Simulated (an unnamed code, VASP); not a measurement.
One calculation of AsSe3, two programs

INCAR

```
ALGO     = Fast           # electronic algorithm
EDIFF    = 1E-6           # SCF threshold, eV
EDIFFG   = -0.01          # ionic threshold
ENCUT    = 600            # plane-wave cutoff, eV
GGA      = PE             # functional
IBRION   = 2              # ionic algorithm
ISIF     = 3              # what is computed and relaxed
ISMEAR   = 0              # smearing method
LASPH    = True           # aspherical terms in the spheres
LCHARG   = False          # write CHGCAR
LREAL    = False          # projectors in reciprocal space
LWAVE    = False          # write WAVECAR
NELM     = 100            # most SCF steps
NSW      = 100            # ionic steps
PREC     = Accurate       # precision mode
SIGMA    = 0.1            # smearing width, eV
```

Contents of KPOINTS:

```
k-points
0
Gamma
  6 6 10
```

POSCAR

```
AsSe3
1.0
    7.5396629219      0.0000000000      0.0000000000
   -3.7698314610      6.5295396264      0.0000000000
    0.0000000000      0.0000000000      3.7181643238
As Se
2 6
Direct
    0.3333333333      0.6666666667      0.7500000000
    0.6666666667      0.3333333333      0.2500000000
    0.1806054793      0.3612109587      0.2500000000
    0.6387890413      0.8193945207      0.2500000000
    0.1806054793      0.8193945207      0.2500000000
    0.8193945207      0.6387890413      0.7500000000
    0.3612109587      0.1806054793      0.7500000000
    0.8193945207      0.1806054793      0.7500000000
```

Input for the unnamed code:

```yaml
crystal:
  lattice:
    - [7.5396629219, 0.0, 0.0]
    - [-3.769831461, 6.5295396264, 0.0]
    - [0.0, 0.0, 3.7181643238]
  atoms:
    - { symbol: As, position: [0.3333333333, 0.6666666667, 0.75] }
    - { symbol: As, position: [0.6666666667, 0.3333333333, 0.25] }
    - { symbol: Se, position: [0.1806054793, 0.3612109587, 0.25] }
    - { symbol: Se, position: [0.6387890413, 0.8193945207, 0.25] }
    - { symbol: Se, position: [0.1806054793, 0.8193945207, 0.25] }
    - { symbol: Se, position: [0.8193945207, 0.6387890413, 0.75] }
    - { symbol: Se, position: [0.3612109587, 0.1806054793, 0.75] }
    - { symbol: Se, position: [0.8193945207, 0.1806054793, 0.75] }
basis:
  ecutwfc: 420
kpoints:
  mp_grid: { grid: [6, 6, 10] }
hamiltonian:
  xc: pbe
scf:
  occupations: { method: gaussian, width: 0.1 }
output:
  forces: true
  stress: true
  eigenvalues: true
  write_density: true
  write_potential: true
  elf: true
  volumetric_format: npy
relax:
  adjacent_minimum: "off"
  f_tol: 0.01
  max_steps: 80
  cell: { stress_tol: 0.05 }
```

Change from the starting cell: species swapped into the Zn3Rh type (P6_3/mmc, No. 194).

Alike in both runs: task relaxation of cell and atoms; functional PBE; k mesh 6 × 6 × 10; occupations gaussian, width 0.1 eV; no spin polarisation.

|  | VASP | unnamed code |
| --- | --- | --- |
| version | VASP 6.6.1 | unnamed code |
| potentials or method | VASP PAW PBE potentials, release 64 (As, Se) | scalar-relativistic, plane waves, PAW |
| plane-wave cutoff (eV) | 600 | 420 |
| valence electrons in the cell | 46 | 126 |

```tsv
	VASP	unnamed code	unnamed code less VASP
gap on the k mesh at the Fermi level, each at its own relaxed structure (eV)	none	none	-
relaxed volume (Å³/atom)	22.59	22.62	+0.024
relaxed length of the cell vector where the two differ most in proportion (Å)	7.478	7.484	+0.0061
```

A gap of «none» marks a metal or a gap that the smearing closes. VASP's potentials hold 46 valence electrons a cell and the unnamed code's 126, so a difference there can come from the potentials and not from the codes.

Run times:

|  | unnamed code | VASP |
| --- | --- | --- |
| wall time | 199 s | not given |
| run on | 1 thread | 1 core |
| processor | Arm Neoverse V2 | virtual AMD Turin |
| launch command | `dft run input.yaml --threads 1 --pin off --max-ram 2560MiB --backend cpu --events-out ev --progress --plain --runs-dir out` | `mpirun -np 1 vasp_std > vasp.out` |

Each time is that of a single run on a shared host, so it is rough. The unnamed code's time covers its whole relaxation, of 5 steps. The unnamed code was a development build. These times show the scale of the cost.
